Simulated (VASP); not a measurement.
Input of a VASP 6.6.1 run:

Contents of INCAR:

```
PREC = Accurate
ENCUT = 520
EDIFF = 1E-6
ISMEAR = -1
SIGMA = 0.02
LREAL = F
LASPH = T
NELM = 80
ALGO = Normal
ISIF = 2
LWAVE = F
LCHARG = F
LDIPOL = T
IDIPOL = 3
DIPOL = 0.5 0.5 0.299
GGA = PE
NBANDS = 18
```

KPOINTS

```
regular mesh
0
Gamma
  12 12 1
```

Contents of POSCAR:

```
PtSe2
1.0
    3.6657592928      0.0000000000      0.0000000000
   -1.8328796464      3.1746406718      0.0000000000
    0.0000000000      0.0000000000     30.0620632936
Pt Se
1 2
Direct
    0.0000000000      0.0000000000      0.2993806484
    0.3333333333      0.6666666667      0.3438906379
    0.6666666667      0.3333333333      0.2548706588
```

Potentials or basis: VASP PAW PBE potentials, release 64 (Pt, Se).

Launch:

```console
$ cat potpaw_PBE.64/Pt/POTCAR potpaw_PBE.64/Se/POTCAR > POTCAR
$ mpirun -np 1 vasp_std > vasp.out
```

Q: Predict the largest force.

A: 0.198 eV/Å.

Q: Estimate the band gap on the k mesh.

A: 1.34 eV, indirect (least direct gap 1.66 eV).

Forces on the atoms (eV/Å):
```
Pt   0.000  0.000  0.000
Se   0.000  0.000  0.198
Se   0.000  0.000 -0.198
```

Caveat: the cell differs from its parent crystal (strain -1.0%); spin-orbit coupling is left out, which moves the levels of the heavy elements.

Time and hardware: the PBE single point behind this (3 atoms in its input) took 2.1 min on one MPI rank of AMD EPYC 9R45 (Zen 5). The host was shared, so the time is rough.
